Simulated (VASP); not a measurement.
# KI (P4/mmm) in VASP: a series of runs

Runs on KI. Level: PBEsol. Tasks: single point.

Everything below comes from runs of VASP 6.6.1. Logs are shortened: lines on timing, memory, paths and dates and some standing lists are left out, and cuts for length are marked.

### Step 1. The cell of the first run

The structure is tetragonal, space group P4/mmm (No. 123). Conventional cell: a = 4.634 Å, b = 4.634 Å, c = 3.948 Å, α = 90.00°, β = 90.00°, γ = 90.00°. Within 5.0 Å of K (site symmetry 4/mmm) lie 8 I at 3.83 Å and 6 K at 3.95 to 4.63 Å. I (site symmetry 4/mmm) has 8 K at 3.83 Å and 6 I at 3.95 to 4.63 Å within 5.0 Å.

### Step 2. Single point, PBEsol (strain +0.080 along x and y, -0.080 along z)

INCAR reads:

```
SYSTEM = KI
PREC     = Accurate       ! precision mode
ENCUT    = 520            ! plane-wave cutoff, eV
EDIFF    = 1E-6           ! SCF threshold, eV
ISMEAR   = 0              ! smearing method
SIGMA    = 0.05           ! smearing width, eV
LREAL    = .False.        ! projectors in reciprocal space
LASPH    = .True.         ! aspherical terms in the spheres
NELM     = 60             ! most SCF steps
ALGO     = Normal         ! electronic algorithm
ISIF     = 2              ! what is computed and relaxed
LWAVE    = .False.        ! write WAVECAR
LCHARG   = .False.        ! write CHGCAR
GGA      = PS             ! functional
NBANDS   = 15             ! bands
```

KPOINTS reads:

```
Automatic mesh
0
Gamma
  6 6 6
  0 0 0
```

POSCAR reads:

```
KI
1.0
    4.6344923928      0.0000000000      0.0000000000
    0.0000000000      4.6344923928      0.0000000000
    0.0000000000      0.0000000000      3.9479009272
K I
1 1
Direct
    0.0000000000      0.0000000000      0.0000000000
    0.5000000000      0.5000000000      0.5000000000
```

Potentials or basis: VASP PAW PBE potentials, release 64 (K_sv, I).

Command:

```bash
$ cat potpaw_PBE.64/K_sv/POTCAR potpaw_PBE.64/I/POTCAR > POTCAR
$ mpirun -np 1 vasp_std > vasp.out
```

OUTCAR:

```text
SYSTEM = KI
   PREC = Accurate
   ENCUT = 520
   EDIFF = 1E-6
   ISMEAR = 0
   LREAL = .False.
   LASPH = .True.
   NELM = 60
   ISIF = 2
   GGA = PS

 ion  position               nearest neighbor table
   1  0.000  0.000  0.000-
   2  0.500  0.500  0.500-

  LATTYP: Found a simple tetragonal cell.
 ALAT       =     4.6344923928
 C/A-ratio  =     0.8518518519

  Lattice vectors:

 A1 = (   4.6344923928,   0.0000000000,   0.0000000000)
 A2 = (   0.0000000000,   4.6344923928,   0.0000000000)
 A3 = (   0.0000000000,   0.0000000000,   3.9479009272)

Analysis of symmetry for initial positions (statically):
=====================================================================
 Subroutine PRICEL returns:
 Original cell was already a primitive cell.

 Routine SETGRP: Setting up the symmetry group for a
 simple tetragonal supercell.

 Subroutine GETGRP returns: Found 16 space group operations
 (whereof 16 operations were pure point group operations)
 out of a pool of 16 trial point group operations.

The static configuration has the point symmetry D_4h.

Analysis of symmetry for dynamics (positions and initial velocities):
=====================================================================
 Subroutine PRICEL returns:
 Original cell was already a primitive cell.

 Routine SETGRP: Setting up the symmetry group for a
 simple tetragonal supercell.

 Subroutine GETGRP returns: Found 16 space group operations
 (whereof 16 operations were pure point group operations)
 out of a pool of 16 trial point group operations.

The dynamic configuration has the point symmetry D_4h.

 Subroutine INISYM returns: Found 16 space group operations
 (whereof 16 operations are pure point group operations),
 and found     1 'primitive' translations

----------------------------------------------------------------------------------------

                                     Primitive cell

  volume of cell :      84.7951

  direct lattice vectors                    reciprocal lattice vectors
     4.634492393  0.000000000  0.000000000     0.215773361  0.000000000  0.000000000
     0.000000000  4.634492393  0.000000000     0.000000000  0.215773361  0.000000000
     0.000000000  0.000000000  3.947900927     0.000000000  0.000000000  0.253299163

  length of vectors
     4.634492393  4.634492393  3.947900927     0.215773361  0.215773361  0.253299163

  position of ions in fractional coordinates (direct lattice)
     0.000000000  0.000000000  0.000000000
     0.500000000  0.500000000  0.500000000

  ion indices of the primitive-cell ions
   primitive index   ion index
                 1           1
                 2           2

[... 87 lines left out ...]
   EFERMI_NEDOS =   21; number of points for ismear=-14 and -15
   IALGO  =     38    algorithm
   IMIX   =      4    mixing-type and parameters
     AMIX     =   0.40;   BMIX     =  1.00
     AMIX_MAG =   1.60;   BMIX_MAG =  1.00
  volume/ion in A,a.u.               =      42.40       286.11
  Fermi-wavevector in a.u.,A,eV,Ry     =   0.938984  1.774422 11.996121  0.881690
  Thomas-Fermi vector in A             =   2.066250
   LORBIT       =      0    0 simple, 1 ext, 2 COOP (PROOUT), +10 PAW based schemes
   GGA     = PS    functional components
   LHFCALC =     F    Hartree Fock is set to
   AEXX    =    0.0000 exact exchange contribution
   IVDW    =     0    specifies the selected vdW correction
   LEPSILON=     F    determine dielectric tensor
   LRPA    =     F    only Hartree local field effects (RPA)
 non-spin polarized calculation
 Gauss-broadening in eV      SIGMA  =   0.05
  energy-cutoff  :      520.00
  volume of cell :       84.80
 maximum number of plane-waves:      2306
 NGX is ok and might be reduce to    36

 number of electron      16.0000001 magnetization

 Free energy of the ion-electron system (eV)
  ---------------------------------------------------
  ext. energy  EPLUGINS =         0.00000000
  ---------------------------------------------------
  free energy    TOTEN  =        -5.56457017 eV

  energy without entropy =       -5.56457017  energy(sigma->0) =       -5.56457017

 E-fermi :   1.3805     XC(G=0):  -7.5761

 val. band max:        1.0749756122   @ k =   0.5000   0.5000   0.0000
 cond. band min:       3.2139727440   @ k =   0.0000   0.0000   0.0000
 fundamental gap:      2.1389971318
 Fermi energy:         1.3805144340

 k-point     1 :       0.0000    0.0000    0.0000
  band No.  band energies     occupation
      1     -29.0120      2.00000
      2     -12.5153      2.00000
      3     -12.5153      2.00000
      4     -12.5119      2.00000
      5     -10.6428      2.00000
      6      -0.2488      2.00000
      7      -0.2488      2.00000
      8       0.8812      2.00000
      9       3.2140      0.00000
     10       4.8328      0.00000
     11       5.6935      0.00000
     12       7.9346      0.00000
     13       9.0649      0.00000
     14       9.0649      0.00000
[... 401 lines left out ...]
      2     -12.6499      2.00000
      3     -12.5530      2.00000
      4     -12.4934      2.00000
      5     -10.2837      2.00000
      6      -1.1263      2.00000
      7      -0.9656      2.00000
      8       0.1046      2.00000
      9       4.9819      0.00000
     10       5.6215      0.00000
     11       6.8376      0.00000
     12       7.3411      0.00000
     13       7.5722      0.00000
     14       8.8736      0.00000
     15       9.2339      0.00000

 [... further k-points ...]

------------------------ aborting loop because EDIFF is reached ----------------------------------------

  FORCE on cell =-STRESS in cart. coord.  units (eV):
  Direction    XX          YY          ZZ          XY          YZ          ZX
  --------------------------------------------------------------------------------------
  -------------------------------------------------------------------------------------
  Total       -1.3678459     -1.3678459      1.0895848      0.0000000      0.0000000      0.0000000
  in kB      -25.8450369    -25.8450369     20.5873777      0.0000000      0.0000000      0.0000000
  external PRESSURE =     -10.3675654 kB  Pullay stress =       0.0000000 kB

 VOLUME and BASIS-vectors are now :
 -----------------------------------------------------------------------------
  energy-cutoff  :      520.00
  volume of cell :       84.80
      direct lattice vectors                 reciprocal lattice vectors
     4.634492393  0.000000000  0.000000000     0.215773361  0.000000000  0.000000000
     0.000000000  4.634492393  0.000000000     0.000000000  0.215773361  0.000000000
     0.000000000  0.000000000  3.947900927     0.000000000  0.000000000  0.253299163

 POSITION                                       TOTAL-FORCE (eV/Angst)
 -----------------------------------------------------------------------------------
      0.00000      0.00000      0.00000         0.000000      0.000000      0.000000
      2.31725      2.31725      1.97395         0.000000      0.000000      0.000000
 -----------------------------------------------------------------------------------
    total drift:                               -0.000000      0.000000      0.000000

  FREE ENERGIE OF THE ION-ELECTRON SYSTEM (eV)
  ---------------------------------------------------
  free  energy   TOTEN  =        -5.5645701716 eV

  energy  without entropy=       -5.5645701716  energy(sigma->0) =       -5.56457017
```

stdout:

```text
POSCAR found type information on POSCAR K I
 POSCAR found :  2 types and       2 ions
 scaLAPACK will be used
 -----------------------------------------------------------------------------
|                                                                             |
|                                                                             |
|     You enforced a specific xc type in the INCAR file but a different       |
|     I HOPE YOU KNOW WHAT YOU ARE DOING!                                     |
|                                                                             |
 -----------------------------------------------------------------------------

 LDA part: xc-table for (Slater+PW92), standard interpolation
 POSCAR, INCAR and KPOINTS ok, starting setup
 FFT: planning ... GRIDC
 FFT: planning ... GRID_SOFT
 FFT: planning ... GRID
 WAVECAR not read
 entering main loop
```

It took 44 s on 1 thread of Intel Xeon Platinum 8259CL at 2.50GHz (Skylake/Cascade Lake), shared host; peak memory 0.21 GiB.

What came out:

| Item | Value |
| --- | --- |
| Free energy | -5.5646 eV |
| Pressure | -1.0 GPa |
| Band gap on the k mesh | 2.14 eV (least direct gap 2.33 eV) |

Stress tensor (GPa, compression positive):
```
-2.58  0.00  0.00
 0.00 -2.58  0.00
 0.00  0.00  2.06
```

Levels at points of the mesh, in eV from the valence-band top:
| k point | band 5 | band 6 | band 7 | band 8 | band 9 | band 10 | band 11 | band 12 |
| --- | --- | --- | --- | --- | --- | --- | --- | --- |
| (0.00, 0.00, 0.00) | -11.72 | -1.32 | -1.32 | -0.19 | 2.14 | 3.76 | 4.62 | 6.86 |
| (0.50, 0.00, 0.00) | -11.54 | -2.76 | -1.32 | -0.15 | 4.32 | 4.89 | 6.08 | 6.69 |
| (0.50, 0.50, 0.00) | -11.53 | -2.29 | -2.29 | 0.00 | 2.86 | 5.58 | 7.00 | 7.00 |
| (0.00, 0.00, 0.50) | -11.32 | -2.88 | -1.04 | -1.04 | 4.44 | 5.58 | 6.01 | 6.32 |
| (0.50, 0.00, 0.50) | -11.29 | -2.50 | -1.97 | -0.84 | 3.31 | 4.54 | 5.51 | 5.80 |
| (0.50, 0.50, 0.50) | -11.20 | -2.46 | -1.98 | -1.98 | 4.73 | 4.73 | 4.97 | 7.27 |

Caveat: the cell differs from its parent crystal (strain +0.080 along x and y, -0.080 along z); the PAW data sets were made with another functional, which shifts forces and pressure a little; spin-orbit coupling is left out, which moves the levels of the heavy elements. A k mesh can miss the band edges.

### Step 3. Single point, PBEsol (strain +0.080 along x and y, -0.040 along z)

INCAR reads:

```
SYSTEM = KI
PREC = Accurate
ENCUT = 520
EDIFF = 1E-6
ISMEAR = 0
SIGMA = 0.05
LREAL = .False.
LASPH = .True.
NELM = 60
ALGO = Normal
ISIF = 2
LWAVE = .False.
LCHARG = .False.
GGA = PS
NBANDS = 15
```

KPOINTS is that of step 2.

Edit POSCAR of step 2 so:

```diff
@@ -4,3 +4,3 @@
     0.0000000000      4.6344923928      0.0000000000
-    0.0000000000      0.0000000000      3.9479009272
+    0.0000000000      0.0000000000      4.1195487936
 K I
```

Potentials or basis: VASP PAW PBE potentials, release 64 (K_sv, I).

Command:

```bash
$ cat potpaw_PBE.64/K_sv/POTCAR potpaw_PBE.64/I/POTCAR > POTCAR
$ mpirun -np 1 vasp_std > vasp.out
```

OUTCAR:

```text
SYSTEM = KI
   PREC = Accurate
   ENCUT = 520
   EDIFF = 1E-6
   ISMEAR = 0
   LREAL = .False.
   LASPH = .True.
   NELM = 60
   ISIF = 2
   GGA = PS

 ion  position               nearest neighbor table
   1  0.000  0.000  0.000-
   2  0.500  0.500  0.500-

  LATTYP: Found a simple tetragonal cell.
 ALAT       =     4.6344923928
 C/A-ratio  =     0.8888888889

  Lattice vectors:

 A1 = (   4.6344923928,   0.0000000000,   0.0000000000)
[... 618 lines left out ...]

------------------------ aborting loop because EDIFF is reached ----------------------------------------

  FORCE on cell =-STRESS in cart. coord.  units (eV):
  Direction    XX          YY          ZZ          XY          YZ          ZX
  --------------------------------------------------------------------------------------
  -------------------------------------------------------------------------------------
  Total       -1.3599611     -1.3599611      0.2987451      0.0000000      0.0000000      0.0000000
  in kB      -24.6253879    -24.6253879      5.4095036      0.0000000      0.0000000      0.0000000
  external PRESSURE =     -14.6137574 kB  Pullay stress =       0.0000000 kB

 VOLUME and BASIS-vectors are now :
 -----------------------------------------------------------------------------
  energy-cutoff  :      520.00
  volume of cell :       88.48
      direct lattice vectors                 reciprocal lattice vectors
     4.634492393  0.000000000  0.000000000     0.215773361  0.000000000  0.000000000
     0.000000000  4.634492393  0.000000000     0.000000000  0.215773361  0.000000000
     0.000000000  0.000000000  4.119548794     0.000000000  0.000000000  0.242745031

 POSITION                                       TOTAL-FORCE (eV/Angst)
 -----------------------------------------------------------------------------------
      0.00000      0.00000      0.00000         0.000000      0.000000      0.000000
      2.31725      2.31725      2.05977         0.000000      0.000000      0.000000
 -----------------------------------------------------------------------------------
    total drift:                               -0.000000      0.000000      0.000000

  FREE ENERGIE OF THE ION-ELECTRON SYSTEM (eV)
  ---------------------------------------------------
  free  energy   TOTEN  =        -5.5936084020 eV

  energy  without entropy=       -5.5936084020  energy(sigma->0) =       -5.59360840
```

stdout:

```text
POSCAR found type information on POSCAR K I
 POSCAR found :  2 types and       2 ions
 scaLAPACK will be used
 -----------------------------------------------------------------------------
|                                                                             |
|                                                                             |
|     You enforced a specific xc type in the INCAR file but a different       |
|     I HOPE YOU KNOW WHAT YOU ARE DOING!                                     |
|                                                                             |
 -----------------------------------------------------------------------------

 LDA part: xc-table for (Slater+PW92), standard interpolation
 POSCAR, INCAR and KPOINTS ok, starting setup
 FFT: planning ... GRIDC
 FFT: planning ... GRID_SOFT
 FFT: planning ... GRID
 WAVECAR not read
 entering main loop
```

It took 43 s on 1 thread of Intel Xeon Platinum 8259CL at 2.50GHz (Skylake/Cascade Lake), shared host; peak memory 0.21 GiB.

Results:

- Free energy: -5.5936 eV
- Pressure: -1.5 GPa
- Band gap on the k mesh: 2.40 eV (least direct gap 2.61 eV)

Caveat: the cell differs from its parent crystal (strain +0.080 along x and y, -0.040 along z); the PAW data sets were made with another functional, which shifts forces and pressure a little; spin-orbit coupling is left out, which moves the levels of the heavy elements.

### Step 4. Single point, PBEsol (strain +0.080 along x and y, +0.000 along z)

INCAR reads:

```
SYSTEM = KI
PREC = Accurate
ENCUT = 520
EDIFF = 1E-6
ISMEAR = 0
SIGMA = 0.05
LREAL = .FALSE.
LASPH = .TRUE.
NELM = 60
ALGO = Normal
ISIF = 2
LWAVE = .FALSE.
LCHARG = .FALSE.
GGA = PS
NBANDS = 15
```

KPOINTS reads:

```
Automatic mesh
0
G
  6 6 6
  0 0 0
```

Edit POSCAR of step 3 so:

```diff
@@ -4,3 +4,3 @@
     0.0000000000      4.6344923928      0.0000000000
-    0.0000000000      0.0000000000      4.1195487936
+    0.0000000000      0.0000000000      4.2911966600
 K I
```

Command:

```bash
$ cat potpaw_PBE.64/K_sv/POTCAR potpaw_PBE.64/I/POTCAR > POTCAR
$ mpirun -np 1 vasp_std > vasp.out
```

It took 42 s on 1 thread of Intel Xeon Platinum 8259CL at 2.50GHz (Skylake/Cascade Lake), shared host; peak memory 0.22 GiB.

It converged, with:

```
Free energy            : -5.5928 eV
Pressure               : -1.7 GPa
Band gap on the k mesh : 2.58 eV (least direct gap 2.80 eV)
```

Stress tensor (GPa, compression positive):
```
-2.33  0.00  0.00
 0.00 -2.33  0.00
 0.00  0.00 -0.56
```

Levels at points of the mesh, in eV from the valence-band top:
```tsv
k point	band 5	band 6	band 7	band 8	band 9	band 10	band 11	band 12
(0.00, 0.00, 0.00)	-11.10	-0.68	-0.68	-0.22	2.58	4.52	4.86	7.62
(0.50, 0.00, 0.00)	-10.95	-2.07	-0.63	-0.16	4.71	5.59	6.16	6.87
(0.50, 0.50, 0.00)	-10.92	-1.64	-1.64	0.00	3.50	5.59	6.92	6.92
(0.00, 0.00, 0.50)	-10.88	-2.10	-0.53	-0.53	4.68	5.99	6.10	6.76
(0.50, 0.00, 0.50)	-10.84	-1.71	-1.51	-0.34	3.74	5.14	6.26	6.39
(0.50, 0.50, 0.50)	-10.75	-1.63	-1.46	-1.46	5.17	5.17	5.23	7.80
```

Caveat: the cell differs from its parent crystal (strain +0.080 along x and y, +0.000 along z); the PAW data sets were made with another functional, which shifts forces and pressure a little; spin-orbit coupling is left out, which moves the levels of the heavy elements. A k mesh can miss the band edges.

### Step 5. Summary

| cell | gap on the mesh (eV) | pressure (GPa) |
| --- | --- | --- |
| a = 4.634, b = 4.634, c = 3.948 Å, 2 atoms | 2.14 | -1.0 |
| a = 4.634, b = 4.634, c = 4.120 Å, 2 atoms | 2.40 | -1.5 |
| a = 4.634, b = 4.634, c = 4.291 Å, 2 atoms | 2.58 | -1.7 |

Alike in all rows: task single point; level PBEsol; potentials or basis VASP PAW PBE potentials, release 64 (K_sv, I); no spin polarisation; k mesh 6 × 6 × 6; cutoff (eV) 520; smearing gaussian 0.05 eV.

Caveats: the PAW data sets were made with another functional, which shifts forces and pressure a little; spin-orbit coupling is left out, which moves the levels of the heavy elements.

Total energies depend on the potentials used, so only differences within one code and one set of settings carry meaning.
